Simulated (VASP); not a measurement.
**SiNi: single point with r2SCAN**

The system is SiNi.

```
CELL_PARAMETERS angstrom
4.46481 0.00000 0.00000
0.00000 4.46481 0.00000
0.00000 0.00000 4.46481
ATOMIC_POSITIONS crystal
Si 0.83528 0.83528 0.83528
Si 0.66472 0.16472 0.33528
Si 0.33528 0.66472 0.16472
Si 0.16472 0.33528 0.66472
Ni 0.14930 0.14930 0.14930
Ni 0.35070 0.85070 0.64930
Ni 0.64930 0.35070 0.85070
Ni 0.85070 0.64930 0.35070
```

This cell differs from its parent crystal: atoms displaced along a vibrational mode.

- Program: VASP 6.6.1
- Task: single point
- Functional: r2SCAN
- Potentials or basis: VASP PAW PBE potentials, release 64 (Si, Ni)
- Cutoff: 520 eV
- k mesh: 10 × 10 × 10
- Occupations: gaussian, width 0.15 eV
- Spin: no spin polarisation

```json
{
 "Pressure": "1.4 GPa",
 "Largest force": "1.033 eV/Å",
 "Band gap on the k mesh": "zero (bands 28 and 29 overlap by 1.39 eV)"
}
```

Forces in eV/Å, atoms in the order of the input:
```
Si   0.596  0.596  0.596
Si  -0.596 -0.596  0.596
Si   0.596 -0.596 -0.596
Si  -0.596  0.596 -0.596
Ni   0.002  0.002  0.002
Ni  -0.002 -0.002  0.002
Ni   0.002 -0.002 -0.002
Ni  -0.002  0.002 -0.002
```

Levels at points of the mesh, in eV from the Fermi level:
| k point | band 26 | band 27 | band 28 | band 29 | band 30 | band 31 |
| --- | --- | --- | --- | --- | --- | --- |
| (0.00, 0.00, 0.00) | -1.72 | -1.72 | 1.20 | 1.20 | 1.20 | 1.40 |
| (0.50, 0.00, 0.00) | -2.16 | -0.69 | -0.69 | -0.19 | -0.19 | 2.84 |
| (0.50, 0.50, 0.00) | -1.71 | -1.05 | -1.05 | 0.39 | 0.39 | 0.93 |
| (0.50, 0.50, 0.50) | -1.97 | -1.97 | -1.97 | 4.70 | 4.70 | 4.70 |

Run time: 11 min on 1 thread of AMD EPYC 7R13 (shared host), peak memory 0.34 GiB.

Caveat: the cell differs from its parent crystal (atoms displaced along a vibrational mode); the PAW data sets were made with another functional, which shifts forces and pressure a little. Spin polarisation is off, so any magnetic state and its effect on volume and gap are missing.
